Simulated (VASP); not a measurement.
**Mg4S3: single point with PBEsol**

Crystal: Mg4S3.

```
Mg S
1.0
     0.00000    5.20330    5.20330
     5.20330    0.00000    5.20330
     2.60165    2.60165    0.00000
Mg S
4 3
Cartesian
  0.0000 0.0000 0.0000
  2.6016 0.0000 2.6016
  0.0000 2.6016 2.6016
  2.6016 2.6016 5.2033
  3.4966 1.7413 3.6019
  2.6016 5.2033 5.2033
  5.2033 5.2033 7.8049
```

```yaml
Program: VASP 6.6.1
Task: single point
Functional: PBEsol
Potentials_or_basis: VASP PAW PBE potentials, release 64 (Mg, S)
Cutoff: 520 eV
k_mesh: 3 × 3 × 3
Occupations: gaussian, width 0.1 eV
Spin: no spin polarisation
Dipole_correction: no
Further_INCAR_settings: ALGO = Normal; EDIFF = 1e-06; NBANDS = 22
```

- Pressure: 8.7 GPa
- Largest force: 5.307 eV/Å
- Band gap on the k mesh: 0.97 eV

Forces in eV/Å, atoms in the order of the input:
```
Mg  -0.426  0.427  0.422
Mg   1.158 -0.527 -2.231
Mg   0.159 -0.159 -0.654
Mg  -2.220  2.138  4.321
S   -0.722  0.193 -0.838
S    0.346 -0.328  0.037
S    1.705 -1.744 -1.057
```

Stress tensor (GPa, compression positive):
```
 9.64 -1.77 -6.87
-1.77  9.13  6.13
-6.87  6.13  7.44
```

Levels at points of the mesh, in eV from the valence-band top:
```tsv
k point	band 11	band 12	band 13	band 14	band 15	band 16
(0.00, 0.00, 0.00)	-2.31	-2.22	-1.55	1.62	1.81	2.41
```

Run time: 49 s on 1 thread of Intel Xeon 8481C (shared host), peak memory 0.28 GiB.

Caveat: the k points lie up to 0.57 Å⁻¹ apart; the PAW data sets were made with another functional, which shifts forces and pressure a little. Expect the measured gap to be larger: semilocal functionals such as PBEsol lack the derivative discontinuity.
